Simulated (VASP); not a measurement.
# Mg4O3 (P1) in VASP: single point with PBE

Aim: the single point of Mg4O3 with PBE.

All numbers are computed with VASP 6.6.1; they aren't measurements. Logs are shortened: lines on timing, memory, paths and dates and some standing lists are left out, and cuts for length are marked.

**1. The cell of the first run**

The typed cell holds 7 atoms: a = 4.250 Å, b = 4.250 Å, c = 4.250 Å, α = 90.00°, β = 90.00°, γ = 90.00°.

**2. Single point, PBE**

File INCAR:

```
  PREC = Accurate
  ENCUT = 600
  EDIFF = 1E-6
  ISMEAR = -1
  SIGMA = 0.1
  LREAL = False
  LASPH = True
  NELM = 120
  ALGO = Normal
  ISIF = 2
  LWAVE = False
  LCHARG = False
  GGA = PE
  NBANDS = 22
  GGA_COMPAT = False
```

File KPOINTS:

```
Automatic mesh
0
Gamma
  2 2 2
  0.5 0.5 0.5
```

File POSCAR:

```
Mg4O3
1.0
    4.2500000000      0.0000000000      0.0000000000
    0.0000000000      4.2500000000      0.0000000000
    0.0000000000      0.0000000000      4.2500000000
Mg O
4 3
Direct
    0.0104985110      0.0103215539      0.9702709785
    0.4956169530      0.5007913574      0.0190661036
    0.5055092497      0.0068310164      0.5057950006
    0.0042283325      0.4903589596      0.4887552574
    0.4867627906      0.9928683693      0.9949231697
    0.0132276813      0.5042730707      0.0246465530
    0.9970149402      0.0054140772      0.4908544712
```

Potentials or basis: VASP PAW PBE potentials, release 64 (Mg, O).

Run with:

```bash
> cat potpaw_PBE.64/Mg/POTCAR potpaw_PBE.64/O/POTCAR > POTCAR
> mpirun -np 1 vasp_std > vasp.out
```

OUTCAR:

```text
PREC = Accurate
   ENCUT = 600
   EDIFF = 1E-6
   ISMEAR = -1
   LREAL = False
   LASPH = True
   NELM = 120
   ISIF = 2
   GGA = PE

 ion  position               nearest neighbor table
   1  0.010  0.010  0.970-   5 2.03   7 2.04   6 2.11   6 2.16   7 2.21   5 2.23   3 2.88   4 2.89
                             3 2.92   2 2.94   2 3.00   4 3.00   4 3.01   2 3.03   2 3.09   3 3.10
   2  0.496  0.501  0.019-   6 2.05   5 2.09   5 2.16   6 2.20   4 2.89   1 2.94   4 2.94   3 2.95
                             3 2.98   1 3.00   3 3.03   1 3.03   3 3.06   4 3.07   1 3.09   4 3.12
   3  0.506  0.007  0.506-   5 2.08   7 2.09   7 2.16   5 2.17   1 2.88   1 2.92   2 2.95   4 2.95
                             4 2.96   2 2.98   2 3.03   4 3.05   4 3.06   2 3.06   1 3.10   1 3.13
   4  0.004  0.490  0.489-   6 1.97   7 2.06   7 2.19   6 2.28   2 2.89   1 2.89   2 2.94   3 2.95
                             3 2.96   1 3.00   1 3.01   3 3.05   3 3.06   2 3.07   1 3.12   2 3.12
   5  0.487  0.993  0.995-   1 2.03   3 2.08   2 2.09   2 2.16   3 2.17   1 2.23
   6  0.013  0.504  0.025-   4 1.97   2 2.05   1 2.11   1 2.16   2 2.20   4 2.28
   7  0.997  0.005  0.491-   1 2.04   4 2.06   3 2.09   3 2.16   4 2.19   1 2.21

  LATTYP: Found a simple cubic cell.
 ALAT       =     4.2500000000

  Lattice vectors:

 A1 = (   4.2500000000,   0.0000000000,   0.0000000000)
 A2 = (   0.0000000000,   4.2500000000,   0.0000000000)
 A3 = (   0.0000000000,   0.0000000000,   4.2500000000)

Analysis of symmetry for initial positions (statically):
=====================================================================
 Subroutine PRICEL returns:
 Original cell was already a primitive cell.

 Routine SETGRP: Setting up the symmetry group for a
 simple cubic supercell.

 Subroutine GETGRP returns: Found  1 space group operations
 (whereof  1 operations were pure point group operations)
 out of a pool of 48 trial point group operations.

The static configuration has the point symmetry C_1 .

Analysis of symmetry for dynamics (positions and initial velocities):
=====================================================================
 Subroutine PRICEL returns:
 Original cell was already a primitive cell.

 Routine SETGRP: Setting up the symmetry group for a
 simple cubic supercell.

 Subroutine GETGRP returns: Found  1 space group operations
 (whereof  1 operations were pure point group operations)
 out of a pool of 48 trial point group operations.

The dynamic configuration has the point symmetry C_1 .

 Subroutine INISYM returns: Found  1 space group operations
 (whereof  1 operations are pure point group operations),
 and found     1 'primitive' translations

----------------------------------------------------------------------------------------

                                     Primitive cell

  volume of cell :      76.7656

  direct lattice vectors                    reciprocal lattice vectors
     4.250000000  0.000000000  0.000000000     0.235294118  0.000000000  0.000000000
     0.000000000  4.250000000  0.000000000     0.000000000  0.235294118  0.000000000
     0.000000000  0.000000000  4.250000000     0.000000000  0.000000000  0.235294118

  length of vectors
     4.250000000  4.250000000  4.250000000     0.235294118  0.235294118  0.235294118

  position of ions in fractional coordinates (direct lattice)
     0.010498511  0.010321554  0.970270978
     0.495616953  0.500791357  0.019066104
     0.505509250  0.006831016  0.505795001
     0.004228332  0.490358960  0.488755257
     0.486762791  0.992868369  0.994923170
     0.013227681  0.504273071  0.024646553
     0.997014940  0.005414077  0.490854471

  ion indices of the primitive-cell ions
   primitive index   ion index
                 1           1
                 2           2
                 3           3
                 4           4
                 5           5
                 6           6
                 7           7

----------------------------------------------------------------------------------------

 KPOINTS: Automatic mesh

Automatic generation of k-mesh.
 Grid dimensions read from file:
 generate k-points for:    2    2    2

 Generating k-lattice:

  Cartesian coordinates                     Fractional coordinates (reciprocal lattice)
     0.117647059  0.000000000  0.000000000     0.500000000  0.000000000  0.000000000
     0.000000000  0.117647059  0.000000000     0.000000000  0.500000000  0.000000000
     0.000000000  0.000000000  0.117647059     0.000000000  0.000000000  0.500000000

  Length of vectors
     0.117647059  0.117647059  0.117647059

  Shift w.r.t. Gamma in fractional coordinates (k-lattice)
     0.500000000  0.500000000  0.500000000

 Subroutine IBZKPT returns following result:
 ===========================================

 Found      4 irreducible k-points:

 Following reciprocal coordinates:
            Coordinates               Weight
  0.250000  0.250000  0.250000      2.000000
 -0.250000  0.250000  0.250000      2.000000
 -0.250000 -0.250000  0.250000      2.000000
  0.250000 -0.250000  0.250000      2.000000
   k-points           NKPTS =      4   k-points in BZ     NKDIM =      4   number of bands    NBANDS=     22
   number of dos      NEDOS =    301   number of ions     NIONS =      7
   total plane-waves  NPLWV =  46656
   dimension x,y,z NGX =    36 NGY =   36 NGZ =   36
   dimension x,y,z NGXF=    72 NGYF=   72 NGZF=   72
   ions per type =               4   3
   NGX,Y,Z   is equivalent  to a cutoff of  14.08, 14.08, 14.08 a.u.
   NGXF,Y,Z  is equivalent  to a cutoff of  28.16, 28.16, 28.16 a.u.
 SYSTEM =  unknown system
   PREC   = accura    normal or accurate (medium, high low for compatibility)
   ISTART =      0    job   : 0-new  1-cont  2-samecut
   ICHARG =      2    charge: 1-file 2-atom 10-const
   ISPIN  =      1    spin polarized calculation?
   LNONCOLLINEAR =      F non collinear calculations
   LSORBIT =      F    spin-orbit coupling
   LASPH  =      T    aspherical Exc in radial PAW
   ENCUT  =  600.0 eV  44.10 Ry    6.64 a.u.   8.49  8.49  8.49*2*pi/ulx,y,z
   NELM   =    120;   NELMIN=  2; NELMDL= -5     # of ELM steps
   EDIFF  = 0.1E-05   stopping-criterion for ELM
   LREAL  =      F    real-space projection
   EDIFFG = 0.1E-04   stopping-criterion for IOM
   NSW    =      0    number of steps for IOM
   IBRION =     -1    ionic relax: 0-MD 1-quasi-New 2-CG
   NFREE  =      0    steps in history (QN), initial steepest desc. (CG)
   ISIF   =      2    stress and relaxation
   ISYM   =      2    0-nonsym 1-usesym 2-fastsym
   POTIM  = 0.5000    time-step for ionic-motion
   TEBEG  =    0.0;   TEEND  =   0.0 temperature during run
   PSTRESS=    0.0 pullay stress
   NELECT =      26.0000    total number of electrons
   NUPDOWN=      -1.0000    fix difference up-down
   EMIN   =  10.00;   EMAX   =-10.00  energy-range for DOS
   EFERMI =   0.00;   METHOD = LEGACY
   ISMEAR =    -1;   SIGMA  =   0.10  broadening in eV -4-tet -1-fermi 0-gaus
   EFERMI_NEDOS =   21; number of points for ismear=-14 and -15
   IALGO  =     38    algorithm
   IMIX   =      4    mixing-type and parameters
     AMIX     =   0.40;   BMIX     =  1.00
     AMIX_MAG =   1.60;   BMIX_MAG =  1.00
  volume/ion in A,a.u.               =      10.97        74.01
  Fermi-wavevector in a.u.,A,eV,Ry     =   1.141152  2.156466 17.717901  1.302229
  Thomas-Fermi vector in A             =   2.277853
   LORBIT       =      0    0 simple, 1 ext, 2 COOP (PROOUT), +10 PAW based schemes
   GGA     = PE    functional components
   LHFCALC =     F    Hartree Fock is set to
   AEXX    =    0.0000 exact exchange contribution
   IVDW    =     0    specifies the selected vdW correction
   LEPSILON=     F    determine dielectric tensor
   LRPA    =     F    only Hartree local field effects (RPA)
 non-spin polarized calculation
  energy-cutoff  :      600.00
  volume of cell :       76.77
 maximum number of plane-waves:      2560
 NGX is ok and might be reduce to    36
   NGX = 17   NGY = 17   NGZ = 17

 number of electron      25.9999998 magnetization

 Free energy of the ion-electron system (eV)
  ---------------------------------------------------
  ext. energy  EPLUGINS =         0.00000000
  ---------------------------------------------------
  free energy    TOTEN  =       -35.66483504 eV

  energy without entropy =      -35.66483395  energy(sigma->0) =      -35.66483450

 E-fermi :   6.2147     XC(G=0): -10.4860

 val. band max:        4.6627631789   @ k =   0.2500   0.2500   0.2500
 cond. band min:       7.7668571233   @ k =   0.2500  -0.2500   0.2500
 fundamental gap:      3.1040939444
 Fermi energy:         6.2147268843

 k-point     1 :       0.2500    0.2500    0.2500
  band No.  band energies     occupation
      1     -14.1235      2.00000
      2     -13.5314      2.00000
      3     -13.5110      2.00000
      4      -1.6502      2.00000
      5      -0.7241      2.00000
      6      -0.6873      2.00000
      7      -0.5224      2.00000
      8       0.4184      2.00000
      9       0.4349      2.00000
     10       1.2858      2.00000
     11       1.6830      2.00000
     12       1.7028      2.00000
     13       4.6628      2.00000
     14       7.7763      0.00000
     15       9.7841      0.00000
     16       9.8103      0.00000
     17      12.0720      0.00000
     18      12.2362      0.00000
     19      12.2756      0.00000
     20      13.9778      0.00000
     21      15.1634      0.00000
     22      15.3362      0.00000

 k-point     2 :      -0.2500    0.2500    0.2500
  band No.  band energies     occupation
      1     -14.1230      2.00000
      2     -13.5494      2.00000
      3     -13.4934      2.00000
      4      -1.6514      2.00000
      5      -0.7484      2.00000
      6      -0.6676      2.00000
      7      -0.5318      2.00000
      8       0.3584      2.00000
      9       0.5240      2.00000
     10       1.2842      2.00000
     11       1.6586      2.00000
     12       1.7228      2.00000
     13       4.6477      2.00000
     14       7.7891      0.00000
     15       9.7415      0.00000
     16       9.8709      0.00000
     17      11.8267      0.00000
     18      12.2336      0.00000
     19      12.5338      0.00000
     20      14.0597      0.00000
     21      14.8204      0.00000
     22      15.3977      0.00000

 k-point     3 :      -0.2500   -0.2500    0.2500
  band No.  band energies     occupation
      1     -14.1205      2.00000
      2     -13.5704      2.00000
      3     -13.4749      2.00000
      4      -1.6523      2.00000
      5      -0.7789      2.00000
      6      -0.6098      2.00000
      7      -0.5391      2.00000
      8       0.2913      2.00000
      9       0.5804      2.00000
     10       1.2851      2.00000
     11       1.6528      2.00000
     12       1.7160      2.00000
     13       4.6454      2.00000
     14       7.7764      0.00000
     15       9.7071      0.00000
     16       9.9408      0.00000
     17      11.8719      0.00000
     18      12.2355      0.00000
     19      12.5019      0.00000
     20      13.9996      0.00000
     21      14.8426      0.00000
     22      15.3109      0.00000

 k-point     4 :       0.2500   -0.2500    0.2500
  band No.  band energies     occupation
      1     -14.1234      2.00000
      2     -13.5449      2.00000
      3     -13.4973      2.00000
      4      -1.6559      2.00000
      5      -0.7558      2.00000
      6      -0.6720      2.00000
      7      -0.5040      2.00000
      8       0.3613      2.00000
      9       0.4902      2.00000
     10       1.2901      2.00000
     11       1.6820      2.00000
     12       1.7173      2.00000
     13       4.6536      2.00000
     14       7.7669      0.00000
     15       9.7497      0.00000
     16       9.8504      0.00000
     17      12.0143      0.00000
     18      12.1806      0.00000
     19      12.3708      0.00000
     20      14.0158      0.00000
     21      15.1494      0.00000
     22      15.2758      0.00000

------------------------ aborting loop because EDIFF is reached ----------------------------------------

  FORCE on cell =-STRESS in cart. coord.  units (eV):
  Direction    XX          YY          ZZ          XY          YZ          ZX
  --------------------------------------------------------------------------------------
  -------------------------------------------------------------------------------------
  Total        2.4203541      1.9505209      2.9276746      0.0251453     -0.1322817     -0.0973688
  in kB       50.5152724     40.7093708     61.1035725      0.5248084     -2.7608554     -2.0321864
  external PRESSURE =      50.7760719 kB  Pullay stress =       0.0000000 kB

 VOLUME and BASIS-vectors are now :
 -----------------------------------------------------------------------------
  energy-cutoff  :      600.00
  volume of cell :       76.77
      direct lattice vectors                 reciprocal lattice vectors
     4.250000000  0.000000000  0.000000000     0.235294118  0.000000000  0.000000000
     0.000000000  4.250000000  0.000000000     0.000000000  0.235294118  0.000000000
     0.000000000  0.000000000  4.250000000     0.000000000  0.000000000  0.235294118

 POSITION                                       TOTAL-FORCE (eV/Angst)
 -----------------------------------------------------------------------------------
      0.04462      0.04387      4.12365        -0.499074     -0.438178      1.037644
      2.10637      2.12836      0.08103         0.389384      0.103992     -0.345986
      2.14841      0.02903      2.14963        -0.124421     -0.258228     -0.372551
      0.01797      2.08403      2.07721        -0.090941      0.585186      0.624720
      2.06874      4.21969      4.22842         0.778928      0.340073      0.087532
      0.05622      2.14316      0.10475        -0.560295     -0.127489     -1.242535
      4.23731      0.02301      2.08613         0.106419     -0.205356      0.211175
 -----------------------------------------------------------------------------------
    total drift:                               -0.000323     -0.000640     -0.000497

  FREE ENERGIE OF THE ION-ELECTRON SYSTEM (eV)
  ---------------------------------------------------
  free  energy   TOTEN  =       -35.6648350422 eV

  energy  without entropy=      -35.6648339498  energy(sigma->0) =      -35.66483450
```

Run time: 7 s. Hardware: 1 thread of Intel Xeon 6975P-C (Granite Rapids), shared host; peak memory 0.2 GiB.

Results:

| Item | Value |
| --- | --- |
| Free energy | -35.6648 eV |
| Pressure | 5.1 GPa |
| Largest force | 1.369 eV/Å |
| Band gap on the k mesh | 3.10 eV, indirect (least direct gap 3.11 eV) |

Forces on the atoms (eV/Å):
```
Mg  -0.499 -0.438  1.038
Mg   0.389  0.104 -0.346
Mg  -0.124 -0.258 -0.373
Mg  -0.091  0.585  0.625
O    0.779  0.340  0.088
O   -0.560 -0.127 -1.243
O    0.106 -0.205  0.211
```

Caveat: the k points lie up to 0.74 Å⁻¹ apart; forces of over 1 eV/Å act on the atoms, so gaps and moduli don't describe the material at rest. As with any semilocal functional, this PBE gap is likely too small.
